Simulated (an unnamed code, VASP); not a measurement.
Two plane-wave programs on Eu

File POSCAR:

```
Eu
1.0
    0.0000000000      2.8171960300      2.7343427115
    2.8171960300      0.0000000000      2.7343427115
    2.8171960300      2.8171960300      0.0000000000
Eu
1
Direct
    0.0000000000      0.0000000000      0.0000000000
```

The input INCAR.step1:

```
PREC = Accurate
ENCUT = 800
ISMEAR = -1
SIGMA = 0.1
LREAL = False
LASPH = True
NELM = 200
ISPIN = 2
MAGMOM = 9.1
LMAXMIX = 6
NBANDS = 18
GGA = PE
ALGO = Normal
EDIFF = 1E-5
LWAVE = True
LCHARG = False
GGA_COMPAT = False
```

The input INCAR.step2:

```
PREC = Accurate
ENCUT = 800
EDIFF = 1E-6
ISMEAR = -1
SIGMA = 0.1
LREAL = False
LASPH = True
NELM = 200
ALGO = Normal
ISIF = 2
LWAVE = False
LCHARG = True
ISPIN = 2
MAGMOM = 9.1
LORBIT = 11
LMAXMIX = 6
METAGGA = R2SCAN
LMIXTAU = True
LELF = True
LVHAR = True
NBANDS = 18
ISTART = 1
GGA_COMPAT = False
```

KPOINTS

```
Automatic mesh
0
Gamma
  11 11 11
```

Input for the unnamed code:

```yaml
crystal:
  lattice:
    - [0.0, 2.81719603, 2.7343427114988725]
    - [2.81719603, 0.0, 2.7343427114988725]
    - [2.81719603, 2.81719603, 0.0]
  atoms:
    - { symbol: Eu, position: [0.0, 0.0, 0.0], spin: 9.1 }
basis:
  ecutwfc: 530.622031796766
kpoints:
  mp_grid:
    grid: [11, 11, 11]
hamiltonian:
  xc: r2scan
magnetization:
  spin_polarized: true
scf:
  occupations:
    method: fermi_dirac
```

Alike in both runs: task single point; functional r2SCAN; k mesh 11 × 11 × 11; collinear spin.

|  | VASP | unnamed code |
| --- | --- | --- |
| version | VASP 6.6.1 | unnamed code |
| potentials or method | VASP PAW PBE potentials, release 64 (Eu), cutoff 800 eV | plane waves, PAW |
| occupations | fermi-dirac, width 0.1 eV | fermi-dirac |
| valence electrons in the cell | 17 | 17 |

```csv
,VASP,unnamed code,unnamed code less VASP
net moment per atom (μB),7.86,7.89,+0.029
size of the moment on the site where the two differ most (μB),6.73,7.38,+0.657
```

VASP's potentials were made for PBE, not for r2SCAN. Site moments also hang on the region over which each program counts them. The unnamed code's warnings: given moment on shells, stability check not made.

Neither program's run includes spin-orbit coupling.
